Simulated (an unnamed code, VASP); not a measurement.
# CaO in VASP and in the unnamed code

```
Ca O
1.0
     2.93021    0.00000    0.00000
     0.00000    2.90321    0.00000
     0.00000    0.00000    2.90321
Ca O
1 1
Direct
  0.00000 0.00000 0.00000
  0.50000 0.50000 0.50000
```

Change from the starting cell: uniaxial_x strain +0.9%.

Alike in both runs: task single point; functional PBE; k mesh 8 × 8 × 8; occupations fermi-dirac, width 0.02 eV; no spin polarisation.

```csv
,VASP,unnamed code
version,VASP 6.6.1,unnamed code
potentials or method,"VASP PAW PBE potentials, release 64 (Ca_sv, O)","plane waves, PAW"
plane-wave cutoff (eV),520,420
valence electrons in the cell,16,16
```

VASP gave:

* gap on the k mesh at the Fermi level (eV): 2.73
* pressure (GPa): 3.2
* traceless stress, the component that is largest in VASP (GPa): -2.39

Task: Estimate the unnamed code's values.

Result: gap on the k mesh at the Fermi level (eV): 2.75; pressure (GPa): 2.5; traceless stress, the component that is largest in VASP (GPa): -2.39.
